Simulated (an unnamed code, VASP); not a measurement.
# Nb2B5 in VASP and in the unnamed code

Contents of INCAR:

```
PREC = Accurate
ENCUT = 520
EDIFF = 1E-6
ISMEAR = 0
SIGMA = 0.1
LREAL = F
LASPH = T
NELM = 100
ALGO = Normal
ISIF = 2
LWAVE = F
LCHARG = T
GGA = PE
LELF = T
LVHAR = T
NBANDS = 54
```

The input KPOINTS:

```
Automatic mesh
0
Gamma
  4 4 4
```

The input POSCAR:

```
Nb2B5
1.0
    0.0000000000      5.0714618500      5.0714618500
    5.0714618500      0.0000000000      5.0714618500
    5.0714618500      5.0714618500      0.0000000000
Nb B
4 10
Direct
    0.1250000000      0.1250000000      0.1250000000
    0.6250000000      0.1250000000      0.1250000000
    0.1250000000      0.1250000000      0.6250000000
    0.1250000000      0.6250000000      0.1250000000
    0.7500000000      0.7500000000      0.7500000000
    0.5000000000      0.5000000000      0.5000000000
    0.8755000200      0.8755000200      0.8755000200
    0.8765000700      0.3744999800      0.3744999800
    0.8755000200      0.8755000200      0.3734999300
    0.3744999800      0.8765000700      0.3744999800
    0.3734999300      0.8755000200      0.8755000200
    0.3744999800      0.3744999800      0.3744999800
    0.8755000200      0.3734999300      0.8755000200
    0.3744999800      0.3744999800      0.8765000700
```

Input for the unnamed code:

```yaml
crystal:
  lattice:
    - [0.0, 5.07146185, 5.07146185]
    - [5.07146185, 0.0, 5.07146185]
    - [5.07146185, 5.07146185, 0.0]
  atoms:
    - { symbol: Nb, position: [0.125, 0.125, 0.125] }
    - { symbol: Nb, position: [0.625, 0.125, 0.125] }
    - { symbol: Nb, position: [0.125, 0.125, 0.625] }
    - { symbol: Nb, position: [0.125, 0.625, 0.125] }
    - { symbol: B, position: [0.75, 0.75, 0.75] }
    - { symbol: B, position: [0.5, 0.5, 0.5] }
    - { symbol: B, position: [0.87550002, 0.87550002, 0.87550002] }
    - { symbol: B, position: [0.87650007, 0.37449998, 0.37449998] }
    - { symbol: B, position: [0.87550002, 0.87550002, 0.37349993] }
    - { symbol: B, position: [0.37449998, 0.87650007, 0.37449998] }
    - { symbol: B, position: [0.37349993, 0.87550002, 0.87550002] }
    - { symbol: B, position: [0.37449998, 0.37449998, 0.37449998] }
    - { symbol: B, position: [0.87550002, 0.37349993, 0.87550002] }
    - { symbol: B, position: [0.37449998, 0.37449998, 0.87650007] }
basis:
  ecutwfc: 420
kpoints:
  mp_grid: { grid: [4, 4, 4] }
hamiltonian:
  xc: pbe
scf:
  occupations: { method: gaussian, width: 0.1 }
  lower_state_search: "off"
output:
  forces: true
  stress: true
  eigenvalues: true
```

Alike in both runs: task single point; functional PBE; k mesh 4 × 4 × 4; occupations gaussian, width 0.1 eV; no spin polarisation.

```csv
,VASP,unnamed code
version,VASP 6.6.1,unnamed code
potentials or method,"VASP PAW PBE potentials, release 64 (Nb_sv, B)","scalar-relativistic, plane waves, PAW"
plane-wave cutoff (eV),520,420
valence electrons in the cell,82,82
```

VASP gave:

```
gap on the k mesh at the Fermi level (eV) : none
pressure (GPa)                            : -27.5
rms of the force components (eV/Å)        : 0.097
```

**Question.** What did the unnamed code give for the same quantities?

**Answer.** gap on the k mesh at the Fermi level (eV): none; pressure (GPa): -27.4; rms of the force components (eV/Å): 0.099.

Atom by atom the forces differ by 0.002 eV/Å (rms over components). A gap of «none» marks a metal or a gap that the smearing closes.

Run times:

- unnamed code: 13 s of wall time on 1 thread of an AMD EPYC (Zen 3), started by `dft run input.yaml --threads 1 --pin off --max-ram 2560MiB --backend cpu --events-out ev --progress --plain --runs-dir out`.

Each run was timed once on a shared host, so it is rough. A run may also have computed things that aren't shown. The unnamed code was a development build. These times show the scale of the cost.
